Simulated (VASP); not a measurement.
# Ta3Bi2I3 (P6/mmm) in VASP: single point with PBE

Aim: the single point of Ta3Bi2I3 with PBE.

Program: VASP 6.6.1. These are calculated values, not measurements. Logs are shortened: lines on timing, memory, paths and dates and some standing lists are left out, and cuts for length are marked.

## (1) The cell of the first run

It takes space group P6/mmm (No. 191, hexagonal). Conventional cell: a = 6.423 Å, b = 6.423 Å, c = 5.994 Å, α = 90.00°, β = 90.00°, γ = 120.00°. Ta (site symmetry mmm) has 2 I at 3.00 Å and 4 Ta at 3.21 Å and 2 Bi at 3.21 Å within 3.9 Å. Bi (site symmetry 6/mmm) has 2 Bi at 3.00 Å and 6 Ta at 3.21 Å within 3.9 Å. Bi (site symmetry 6/mmm) has 2 Bi at 3.00 Å and 6 I at 3.21 Å within 3.9 Å. I (site symmetry mmm) has 2 Ta at 3.00 Å and 4 I at 3.21 Å and 2 Bi at 3.21 Å within 3.9 Å.

The cell was generated, and may not be a known phase.

## (2) Single point, PBE

Contents of INCAR:

```
  PREC = Accurate
  ENCUT = 500
  EDIFF = 1E-6
  ISMEAR = 0
  SIGMA = 0.15
  LREAL = F
  LASPH = T
  NELM = 120
  ALGO = Normal
  ISIF = 2
  LWAVE = F
  LCHARG = F
  GGA = PE
  NBANDS = 52
  GGA_COMPAT = F
```

Contents of KPOINTS:

```
Automatic mesh
0
Gamma
  2 2 2
```

Contents of POSCAR:

```
Ta3Bi2I3
1.0
    6.4226057169      0.0000000028      0.0000000000
   -3.2113028609      5.5621397079      0.0000000000
    0.0000000000      0.0000000000      5.9937089021
Ta Bi I
3 2 3
Direct
    0.5000000000      0.0000000000      0.5000000000
    0.0000000000      0.5000000000      0.5000000000
    0.5000000000      0.5000000000      0.5000000000
    0.0000000000      0.0000000000      0.5000000000
    0.0000000000      0.0000000000      0.0000000000
    0.5000000000      0.0000000000      0.0000000000
    0.0000000000      0.5000000000      0.0000000000
    0.5000000000      0.5000000000      0.0000000000
```

Potentials or basis: VASP PAW PBE potentials, release 64 (Ta_pv, Bi_d, I).

On the command line:

```sh
$ cat potpaw_PBE.64/Ta_pv/POTCAR potpaw_PBE.64/Bi_d/POTCAR potpaw_PBE.64/I/POTCAR > POTCAR
$ mpirun -np 1 vasp_std > vasp.out
```

OUTCAR:

```text
PREC = Accurate
   ENCUT = 500
   EDIFF = 1E-6
   ISMEAR = 0
   LREAL = F
   LASPH = T
   NELM = 120
   ISIF = 2
   GGA = PE

 ion  position               nearest neighbor table
   1  0.500  0.000  0.500-   6 3.00   6 3.00   2 3.21   2 3.21   3 3.21   3 3.21   4 3.21   4 3.21

   2  0.000  0.500  0.500-   7 3.00   7 3.00   1 3.21   1 3.21   4 3.21   4 3.21   3 3.21   3 3.21

   3  0.500  0.500  0.500-   8 3.00   8 3.00   4 3.21   4 3.21   1 3.21   1 3.21   2 3.21   2 3.21
[... 7 lines left out ...]
   7  0.000  0.500  0.000-   2 3.00   2 3.00   6 3.21   6 3.21   5 3.21   5 3.21   8 3.21   8 3.21

   8  0.500  0.500  0.000-   3 3.00   3 3.00   5 3.21   5 3.21   6 3.21   6 3.21   7 3.21   7 3.21

  LATTYP: Found a hexagonal cell.
 ALAT       =     6.4226057169
 C/A-ratio  =     0.9332207466

  Lattice vectors:

 A1 = (   6.4226057169,   0.0000000028,   0.0000000000)
 A2 = (  -3.2113028609,   5.5621397079,   0.0000000000)
 A3 = (   0.0000000000,   0.0000000000,   5.9937089021)

Analysis of symmetry for initial positions (statically):
=====================================================================
 Subroutine PRICEL returns:
 Original cell was already a primitive cell.

 Routine SETGRP: Setting up the symmetry group for a
 hexagonal supercell.

 Subroutine GETGRP returns: Found 24 space group operations
 (whereof 24 operations were pure point group operations)
 out of a pool of 24 trial point group operations.

The static configuration has the point symmetry D_6h.

Analysis of symmetry for dynamics (positions and initial velocities):
=====================================================================
 Subroutine PRICEL returns:
 Original cell was already a primitive cell.

 Routine SETGRP: Setting up the symmetry group for a
 hexagonal supercell.

 Subroutine GETGRP returns: Found 24 space group operations
 (whereof 24 operations were pure point group operations)
 out of a pool of 24 trial point group operations.

The dynamic configuration has the point symmetry D_6h.

 Subroutine INISYM returns: Found 24 space group operations
 (whereof 24 operations are pure point group operations),
 and found     1 'primitive' translations

----------------------------------------------------------------------------------------

                                     Primitive cell
[... 85 lines left out ...]
   NSW    =      0    number of steps for IOM
   IBRION =     -1    ionic relax: 0-MD 1-quasi-New 2-CG
   NFREE  =      0    steps in history (QN), initial steepest desc. (CG)
   ISIF   =      2    stress and relaxation
   ISYM   =      2    0-nonsym 1-usesym 2-fastsym
   POTIM  = 0.5000    time-step for ionic-motion
   TEBEG  =    0.0;   TEEND  =   0.0 temperature during run
   PSTRESS=    0.0 pullay stress
   NELECT =      84.0000    total number of electrons
   NUPDOWN=      -1.0000    fix difference up-down
   EMIN   =  10.00;   EMAX   =-10.00  energy-range for DOS
   EFERMI =   0.00;   METHOD = LEGACY
   ISMEAR =     0;   SIGMA  =   0.15  broadening in eV -4-tet -1-fermi 0-gaus
   EFERMI_NEDOS =   21; number of points for ismear=-14 and -15
   IALGO  =     38    algorithm
   IMIX   =      4    mixing-type and parameters
     AMIX     =   0.40;   BMIX     =  1.00
     AMIX_MAG =   1.60;   BMIX_MAG =  1.00
  volume/ion in A,a.u.               =      26.76       180.62
  Fermi-wavevector in a.u.,A,eV,Ry     =   1.198446  2.264734 19.541665  1.436272
  Thomas-Fermi vector in A             =   2.334334
   LORBIT       =      0    0 simple, 1 ext, 2 COOP (PROOUT), +10 PAW based schemes
   GGA     = PE    functional components
   LHFCALC =     F    Hartree Fock is set to
   AEXX    =    0.0000 exact exchange contribution
   IVDW    =     0    specifies the selected vdW correction
   LEPSILON=     F    determine dielectric tensor
   LRPA    =     F    only Hartree local field effects (RPA)
 non-spin polarized calculation
 Gauss-broadening in eV      SIGMA  =   0.15
  energy-cutoff  :      500.00
  volume of cell :      214.12
 maximum number of plane-waves:      5482
 NGX is ok and might be reduce to    48

 number of electron      83.9999990 magnetization

 Free energy of the ion-electron system (eV)
  ---------------------------------------------------
  ext. energy  EPLUGINS =         0.00000000
  ---------------------------------------------------
  free energy    TOTEN  =       -38.84459964 eV

  energy without entropy =      -38.71673005  energy(sigma->0) =      -38.78066484

 E-fermi :   7.0653     XC(G=0): -10.5902

 val. band max:        7.0339494312   @ k =   0.0000   0.0000   0.0000
 cond. band min:       7.2023192983   @ k =   0.5000   0.0000   0.5000
 fundamental gap:      0.1683698670
 Fermi energy:         7.0652556530

 k-point     1 :       0.0000    0.0000    0.0000
  band No.  band energies     occupation
      1     -28.3617      2.00000
      2     -28.3275      2.00000
      3     -28.3275      2.00000
      4     -28.1597      2.00000
      5     -28.1597      2.00000
      6     -28.0273      2.00000
[... 209 lines left out ...]
     51       9.4868      0.00000
     52       9.6069      0.00000

------------------------ aborting loop because EDIFF is reached ----------------------------------------

  FORCE on cell =-STRESS in cart. coord.  units (eV):
  Direction    XX          YY          ZZ          XY          YZ          ZX
  --------------------------------------------------------------------------------------
  -------------------------------------------------------------------------------------
  Total        0.3203161      0.3203161      0.4414821     -0.0000000      0.0000000     -0.0000000
  in kB        2.3968483      2.3968483      3.3035042     -0.0000000      0.0000000     -0.0000000
  external PRESSURE =       2.6990669 kB  Pullay stress =       0.0000000 kB

 VOLUME and BASIS-vectors are now :
 -----------------------------------------------------------------------------
  energy-cutoff  :      500.00
  volume of cell :      214.12
      direct lattice vectors                 reciprocal lattice vectors
     6.422605717  0.000000003  0.000000000     0.155700045  0.089893463  0.000000000
    -3.211302861  5.562139708  0.000000000    -0.000000000  0.179786926  0.000000000
     0.000000000  0.000000000  5.993708902     0.000000000  0.000000000  0.166841603

 POSITION                                       TOTAL-FORCE (eV/Angst)
 -----------------------------------------------------------------------------------
      3.21130      0.00000      2.99685         0.000000      0.000000      0.000000
     -1.60565      2.78107      2.99685        -0.000000      0.000000      0.000000
      1.60565      2.78107      2.99685        -0.000000      0.000000      0.000000
      0.00000      0.00000      2.99685        -0.000000      0.000000      0.000000
      0.00000      0.00000      0.00000        -0.000000      0.000000      0.000000
      3.21130      0.00000      0.00000         0.000000      0.000000      0.000000
     -1.60565      2.78107      0.00000        -0.000000      0.000000      0.000000
      1.60565      2.78107      0.00000        -0.000000      0.000000      0.000000
 -----------------------------------------------------------------------------------
    total drift:                                0.000000      0.000000     -0.000000

  FREE ENERGIE OF THE ION-ELECTRON SYSTEM (eV)
  ---------------------------------------------------
  free  energy   TOTEN  =       -38.8445996386 eV

  energy  without entropy=      -38.7167300501  energy(sigma->0) =      -38.78066484
```

OSZICAR:

```text
N       E                     dE             d eps       ncg     rms          rms(c)
DAV:   1     0.869389464027E+03    0.86939E+03   -0.40864E+04   416   0.162E+03
DAV:   2     0.606029277024E+02   -0.80879E+03   -0.78793E+03   416   0.446E+02
DAV:   3    -0.338884307150E+02   -0.94491E+02   -0.90422E+02   508   0.152E+02
DAV:   4    -0.407975697262E+02   -0.69091E+01   -0.64437E+01   504   0.369E+01
DAV:   5    -0.413347768541E+02   -0.53721E+00   -0.52058E+00   656   0.983E+00    0.171E+01
DAV:   6    -0.402436402823E+02    0.10911E+01   -0.18776E+01   480   0.957E+00    0.888E+00
DAV:   7    -0.391577396491E+02    0.10859E+01   -0.56986E+00   468   0.658E+00    0.715E+00
DAV:   8    -0.388656281035E+02    0.29211E+00   -0.14318E+00   472   0.472E+00    0.287E+00
DAV:   9    -0.388482431575E+02    0.17385E-01   -0.18282E-01   552   0.184E+00    0.108E+00
DAV:  10    -0.388463169716E+02    0.19262E-02   -0.46851E-02   456   0.837E-01    0.433E-01
DAV:  11    -0.388449126699E+02    0.14043E-02   -0.20049E-02   520   0.359E-01    0.126E-01
DAV:  12    -0.388446039070E+02    0.30876E-03   -0.19398E-03   536   0.122E-01    0.454E-02
DAV:  13    -0.388446036872E+02    0.21976E-06   -0.11924E-04   536   0.701E-02    0.188E-02
DAV:  14    -0.388445995805E+02    0.41067E-05   -0.17287E-05   512   0.278E-02    0.668E-03
DAV:  15    -0.388445996386E+02   -0.58095E-07   -0.21134E-06   336   0.846E-03
   1 F= -.38844600E+02 E0= -.38780665E+02  d E =-.127870E+00
```

stdout:

```text
POSCAR found type information on POSCAR TaBiI
 POSCAR found :  3 types and       8 ions
 scaLAPACK will be used
 LDA part: xc-table for (Slater+PW92), standard interpolation
 POSCAR, INCAR and KPOINTS ok, starting setup
 FFT: planning ... GRIDC
 FFT: planning ... GRID_SOFT
 FFT: planning ... GRID
 WAVECAR not read
 entering main loop
```

Wall time 1.9 min (1 thread of Intel Xeon 8481C, shared host); peak memory 0.33 GiB.

What came out:

* Free energy: -38.8446 eV
* Pressure: 0.3 GPa
* Band gap on the k mesh: zero (bands 42 and 43 overlap by 0.07 eV)

Caveat: the k points lie up to 0.56 Å⁻¹ apart; spin-orbit coupling is left out, which moves the levels of the heavy elements.

The gap in the log of VASP goes by the Fermi energy; the results here count the filled bands.